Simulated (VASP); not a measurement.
# Al8HRu8 (a cell with a defect) in VASP: single point with PBEsol

Aim: the single point of Al8HRu8 (a cell with a defect) with PBEsol.

Program: VASP 6.6.1. These are calculated values, not measurements. Logs are shortened: lines on timing, memory, paths and dates and some standing lists are left out, and cuts for length are marked.

## (1) The cell of the first run

The cell holds a defect, 17 atoms: a = 5.953 Å, b = 5.953 Å, c = 5.953 Å, α = 90.00°, β = 90.00°, γ = 90.00°.

## (2) Single point, PBEsol

The input, INCAR:

```
PREC = Accurate ; ENCUT = 520
EDIFF = 1E-6 ; ISMEAR = 0
SIGMA = 0.1 ; LREAL = Auto
LASPH = True ; NELM = 100
ALGO = Normal ; ISIF = 2
LWAVE = False ; LCHARG = True
GGA = PS ; LELF = True
LVHAR = True ; NBANDS = 82
```

The input, KPOINTS:

```
Automatic mesh
0
Gamma
  4 4 4
  0.5 0.5 0.5
```

The input, POSCAR:

```
Al8HRu8
1.0
    0.0000000000      5.9526289091      0.0000000000
    0.0000000000      0.0000000000      5.9526289091
    5.9526289091      0.0000000000      0.0000000000
Al Ru H
8 8 1
Direct
    0.5030686518     -0.0032706558      0.5000002596
    0.5047972998      0.5040272199      0.4999999236
   -0.0028011153     -0.0034485603      0.5000000916
   -0.0036437682      0.5033320648      0.4999995877
    0.5037345761     -0.0030722560     -0.0000003360
    0.5008017542      0.5001007194      0.0000000000
   -0.0125707483     -0.0113438955     -0.0000001680
   -0.0012720430      0.5007602600      0.0000003360
    0.2515154267      0.2534001402      0.2640278815
    0.2498383526      0.7505823172      0.2490529853
    0.7506001245      0.2492075388      0.2490983434
    0.7487105392      0.7478688942      0.2508343831
    0.2515150907      0.2534006442      0.7359719658
    0.2498381846      0.7505819812      0.7509468620
    0.7506002924      0.2492077068      0.7509015039
    0.7487107072      0.7478687262      0.7491656322
    0.2177006193      0.1830865012     -0.0000001680
```

Potentials or basis: VASP PAW PBE potentials, release 64 (Al, Ru_pv, H).

The run is started by

```
$ cat potpaw_PBE.64/Al/POTCAR potpaw_PBE.64/Ru_pv/POTCAR potpaw_PBE.64/H/POTCAR > POTCAR
$ mpirun -np 1 vasp_std > vasp.out
```

OUTCAR:

```text
PREC = Accurate
   ENCUT = 520
   EDIFF = 1E-6
   ISMEAR = 0
   LREAL = Auto
   LASPH = True
   NELM = 100
   ISIF = 2
   GGA = PS

 ion  position               nearest neighbor table
   1  0.503  0.997  0.500-  16 2.56  12 2.56   9 2.56  13 2.56  14 2.58  10 2.58  15 2.58  11 2.58
                             2 2.93   3 2.94   5 2.98   5 2.98   3 3.01   2 3.02
   2  0.505  0.504  0.500-  12 2.53  16 2.53  13 2.54   9 2.54  15 2.58  11 2.58  14 2.59  10 2.59
                             4 2.93   1 2.93   6 2.98   6 2.98   1 3.02   4 3.03
   3  0.997  0.997  0.500-  16 2.56  12 2.56  13 2.57   9 2.57  14 2.58  10 2.58  15 2.58  11 2.58
                             4 2.94   1 2.94   7 2.98   7 2.98   1 3.01   4 3.02
   4  0.996  0.503  0.500-  12 2.55  16 2.55  13 2.55   9 2.55  11 2.58  15 2.58  10 2.58  14 2.58
                             2 2.93   3 2.94   8 2.98   8 2.98   3 3.02   2 3.03
   5  0.504  0.997  1.000-  17 2.03  16 2.56  12 2.56  15 2.57  11 2.57  14 2.58  10 2.58   9 2.66
                            13 2.66   7 2.88   6 2.96   1 2.98   1 2.98   6 3.00   7 3.07
   6  0.501  0.500  0.000-  16 2.57  12 2.57  11 2.58  15 2.58  14 2.58  10 2.58  13 2.61   9 2.61
                             5 2.96   8 2.96   2 2.98   2 2.98   8 2.99   5 3.00
   7  0.987  0.989  1.000-  17 1.79  16 2.51  12 2.51  15 2.57  11 2.57  14 2.58  10 2.58  13 2.72
                             9 2.72   5 2.88   8 2.91   3 2.98   3 2.98   8 3.05   5 3.07
   8  0.999  0.501  0.000-  12 2.57  16 2.57  11 2.57  15 2.57  10 2.58  14 2.58   9 2.63  13 2.63
                             7 2.91   6 2.96   4 2.98   4 2.98   6 2.99   7 3.05
   9  0.252  0.253  0.264-  17 1.64   2 2.54   4 2.55   1 2.56   3 2.57   6 2.61   8 2.63   5 2.66
                             7 2.72  13 2.81  10 2.96  11 2.97  11 2.98  10 2.99  13 3.14
  10  0.250  0.751  0.249-   5 2.58   3 2.58   8 2.58   7 2.58   1 2.58   6 2.58   4 2.58   2 2.59
                             9 2.96  14 2.97  12 2.97  12 2.98  14 2.99   9 2.99
  11  0.751  0.249  0.249-   7 2.57   5 2.57   8 2.57   6 2.58   3 2.58   4 2.58   1 2.58   2 2.58
                            15 2.97  12 2.97   9 2.97   9 2.98  12 2.98  15 2.99
  12  0.749  0.748  0.251-   7 2.51   2 2.53   4 2.55   1 2.56   5 2.56   3 2.56   6 2.57   8 2.57
                            16 2.97  11 2.97  10 2.97  10 2.98  11 2.98  16 2.99
  13  0.252  0.253  0.736-  17 1.64   2 2.54   4 2.55   1 2.56   3 2.57   6 2.61   8 2.63   5 2.66
                             7 2.72   9 2.81  14 2.96  15 2.97  15 2.98  14 2.99   9 3.14
  14  0.250  0.751  0.751-   5 2.58   3 2.58   8 2.58   7 2.58   1 2.58   6 2.58   4 2.58   2 2.59
                            13 2.96  10 2.97  16 2.97  16 2.98  10 2.99  13 2.99
  15  0.751  0.249  0.751-   7 2.57   5 2.57   8 2.57   6 2.58   3 2.58   4 2.58   1 2.58   2 2.58
                            11 2.97  16 2.97  13 2.97  13 2.98  16 2.98  11 2.99
  16  0.749  0.748  0.749-   7 2.51   2 2.53   4 2.55   1 2.56   5 2.56   3 2.56   6 2.57   8 2.57
                            12 2.97  15 2.97  14 2.97  14 2.98  15 2.98  12 2.99
  17  0.218  0.183  1.000-  13 1.64   9 1.64   7 1.79   5 2.03

  LATTYP: Found a simple cubic cell.
 ALAT       =     5.9526289091

  Lattice vectors:

 A1 = (   0.0000000000,   5.9526289091,   0.0000000000)
 A2 = (   0.0000000000,   0.0000000000,   5.9526289091)
 A3 = (   5.9526289091,   0.0000000000,   0.0000000000)

Analysis of symmetry for initial positions (statically):
=====================================================================
 Subroutine PRICEL returns:
 Original cell was already a primitive cell.

 Routine SETGRP: Setting up the symmetry group for a
 simple cubic supercell.

 Subroutine GETGRP returns: Found  2 space group operations
 (whereof  2 operations were pure point group operations)
 out of a pool of 48 trial point group operations.

The static configuration has the point symmetry C_1h.

Analysis of symmetry for dynamics (positions and initial velocities):
=====================================================================
 Subroutine PRICEL returns:
 Original cell was already a primitive cell.

 Routine SETGRP: Setting up the symmetry group for a
 simple cubic supercell.

 Subroutine GETGRP returns: Found  2 space group operations
 (whereof  2 operations were pure point group operations)
 out of a pool of 48 trial point group operations.

The dynamic configuration has the point symmetry C_1h.

 Subroutine INISYM returns: Found  2 space group operations
 (whereof  2 operations are pure point group operations),
 and found     1 'primitive' translations

----------------------------------------------------------------------------------------

                                     Primitive cell

  volume of cell :     210.9242

  direct lattice vectors                    reciprocal lattice vectors
[... 57 lines left out ...]
     0.000000000  0.041998250  0.000000000     0.250000000  0.000000000  0.000000000
     0.000000000  0.000000000  0.041998250     0.000000000  0.250000000  0.000000000
     0.041998250  0.000000000  0.000000000     0.000000000  0.000000000  0.250000000

  Length of vectors
     0.041998250  0.041998250  0.041998250

  Shift w.r.t. Gamma in fractional coordinates (k-lattice)
     0.500000000  0.500000000  0.500000000

 Subroutine IBZKPT returns following result:
 ===========================================

 Found     16 irreducible k-points:

 Following reciprocal coordinates:
            Coordinates               Weight
  0.125000  0.125000  0.125000      4.000000
 -0.125000  0.125000  0.125000      4.000000
  0.375000  0.125000  0.125000      4.000000
  0.125000  0.375000  0.125000      4.000000
  0.125000  0.125000  0.375000      4.000000
 -0.125000  0.375000  0.125000      4.000000
[... 8 lines left out ...]
  0.375000  0.375000  0.375000      4.000000
 -0.375000  0.375000  0.375000      4.000000
   k-points           NKPTS =     16   k-points in BZ     NKDIM =     16   number of bands    NBANDS=     82
   number of dos      NEDOS =    301   number of ions     NIONS =     17
   total plane-waves  NPLWV = 110592
   dimension x,y,z NGX =    48 NGY =   48 NGZ =   48
   dimension x,y,z NGXF=    96 NGYF=   96 NGZF=   96
   ions per type =               8   8   1
   NGX,Y,Z   is equivalent  to a cutoff of  13.41, 13.41, 13.41 a.u.
   NGXF,Y,Z  is equivalent  to a cutoff of  26.81, 26.81, 26.81 a.u.
 SYSTEM =  unknown system
   PREC   = accura    normal or accurate (medium, high low for compatibility)
   ISTART =      0    job   : 0-new  1-cont  2-samecut
   ICHARG =      2    charge: 1-file 2-atom 10-const
   ISPIN  =      1    spin polarized calculation?
   LNONCOLLINEAR =      F non collinear calculations
   LSORBIT =      F    spin-orbit coupling
   LASPH  =      T    aspherical Exc in radial PAW
   ENCUT  =  520.0 eV  38.22 Ry    6.18 a.u.  11.07 11.07 11.07*2*pi/ulx,y,z
   NELM   =    100;   NELMIN=  2; NELMDL= -5     # of ELM steps
   EDIFF  = 0.1E-05   stopping-criterion for ELM
   LREAL  =      T    real-space projection
   EDIFFG = 0.1E-04   stopping-criterion for IOM
   NSW    =      0    number of steps for IOM
[... 5 lines left out ...]
   TEBEG  =    0.0;   TEEND  =   0.0 temperature during run
   PSTRESS=    0.0 pullay stress
   NELECT =     137.0000    total number of electrons
   NUPDOWN=      -1.0000    fix difference up-down
   EMIN   =  10.00;   EMAX   =-10.00  energy-range for DOS
   EFERMI =   0.00;   METHOD = LEGACY
   ISMEAR =     0;   SIGMA  =   0.10  broadening in eV -4-tet -1-fermi 0-gaus
   EFERMI_NEDOS =   21; number of points for ismear=-14 and -15
   IALGO  =     38    algorithm
   IMIX   =      4    mixing-type and parameters
     AMIX     =   0.40;   BMIX     =  1.00
     AMIX_MAG =   1.60;   BMIX_MAG =  1.00
  volume/ion in A,a.u.               =      12.41        83.73
  Fermi-wavevector in a.u.,A,eV,Ry     =   1.417771  2.679199 27.348741  2.010076
  Thomas-Fermi vector in A             =   2.538967
   LORBIT       =      0    0 simple, 1 ext, 2 COOP (PROOUT), +10 PAW based schemes
   GGA     = PS    functional components
   LHFCALC =     F    Hartree Fock is set to
   AEXX    =    0.0000 exact exchange contribution
   IVDW    =     0    specifies the selected vdW correction
   LEPSILON=     F    determine dielectric tensor
   LRPA    =     F    only Hartree local field effects (RPA)
 non-spin polarized calculation
 Gauss-broadening in eV      SIGMA  =   0.10
  energy-cutoff  :      520.00
  volume of cell :      210.92
 maximum number of plane-waves:      5722
 NGX is ok and might be reduce to    48
   NGX = 23   NGY = 23   NGZ = 23

 number of electron     136.9999981 magnetization

 Free energy of the ion-electron system (eV)
  ---------------------------------------------------
  ext. energy  EPLUGINS =         0.00000000
  ---------------------------------------------------
  free energy    TOTEN  =      -127.37928331 eV

  energy without entropy =     -127.32350420  energy(sigma->0) =     -127.35139376

 E-fermi :  11.0494     XC(G=0): -12.8053

 val. band max:       11.0168898003   @ k =  -0.1250   0.1250   0.3750
 cond. band min:      11.0771667405   @ k =   0.3750   0.1250   0.1250
 fundamental gap:      0.0602769402
 Fermi energy:        11.0493780458

 k-point     1 :       0.1250    0.1250    0.1250
  band No.  band energies     occupation
      1     -31.3014      2.00000
      2     -31.0583      2.00000
      3     -31.0049      2.00000
      4     -30.9982      2.00000
      5     -30.9783      2.00000
      6     -30.9699      2.00000
[... 1317 lines left out ...]
     79      15.9980      0.00000
     80      16.1461      0.00000
 [bands above 80 left out]

------------------------ aborting loop because EDIFF is reached ----------------------------------------

  FORCE on cell =-STRESS in cart. coord.  units (eV):
  Direction    XX          YY          ZZ          XY          YZ          ZX
  --------------------------------------------------------------------------------------
  -------------------------------------------------------------------------------------
  Total        5.4108285      3.7107307      3.5829451      0.0000000      0.7695461      0.0000000
  in kB       41.1005778     28.1866585     27.2160010      0.0000000      5.8454616      0.0000000
  external PRESSURE =      32.1677457 kB  Pullay stress =       0.0000000 kB

 VOLUME and BASIS-vectors are now :
 -----------------------------------------------------------------------------
  energy-cutoff  :      520.00
  volume of cell :      210.92
      direct lattice vectors                 reciprocal lattice vectors
     0.000000000  5.952628909  0.000000000     0.000000000  0.167993002  0.000000000
     0.000000000  0.000000000  5.952628909     0.000000000  0.000000000  0.167993002
     5.952628909  0.000000000  0.000000000     0.167993002  0.000000000  0.000000000

 POSITION                                       TOTAL-FORCE (eV/Angst)
 -----------------------------------------------------------------------------------
      2.97632      2.99458      5.93316         0.000000     -0.003799      0.004431
      2.97631      3.00487      3.00029         0.000000     -0.004937      0.001913
      2.97631      5.93595      5.93210         0.000000     -0.006570      0.003110
      2.97631      5.93094      2.99615         0.000000     -0.019735      0.012854
      5.95263      2.99855      5.93434         0.000000     -0.000171      0.000271
      0.00000      2.98109      2.97691         0.000000     -0.007448      0.007852
[... 9 lines left out ...]
      4.45950      4.45680      4.45178         0.002616     -0.006578      0.003968
      5.95263      1.29589      1.08985         0.000000      0.119661     -0.114992
 -----------------------------------------------------------------------------------
    total drift:                                0.002562      0.001897     -0.012187

  FREE ENERGIE OF THE ION-ELECTRON SYSTEM (eV)
  ---------------------------------------------------
  free  energy   TOTEN  =      -127.3792833115 eV

  energy  without entropy=     -127.3235042031  energy(sigma->0) =     -127.35139376
```

It took 22 min on 1 thread of Intel Xeon 8259CL, shared host; peak memory 0.4 GiB.

Results:

```
Free energy            : -127.3793 eV
Pressure               : 3.2 GPa
Largest force          : 0.166 eV/Å
Band gap on the k mesh : zero (an odd number of electrons rules out a gap without spin polarisation)
```

Forces on the atoms (eV/Å):
```
Al   0.000 -0.004  0.004
Al   0.000 -0.005  0.002
Al   0.000 -0.007  0.003
Al   0.000 -0.020  0.013
Al   0.000  0.000  0.000
Al   0.000 -0.007  0.008
Al   0.000 -0.012  0.010
Al   0.000  0.001 -0.006
Ru   0.005 -0.013  0.022
Ru   0.006 -0.005  0.006
Ru   0.008 -0.009  0.008
Ru  -0.003 -0.007  0.004
Ru  -0.005 -0.013  0.022
Ru  -0.006 -0.005  0.006
Ru  -0.008 -0.009  0.008
Ru   0.003 -0.007  0.004
H    0.000  0.120 -0.115
```

Caveat: the PAW data sets were made with another functional, which shifts forces and pressure a little.

The gap in the log of VASP goes by the Fermi energy; the results here count the filled bands.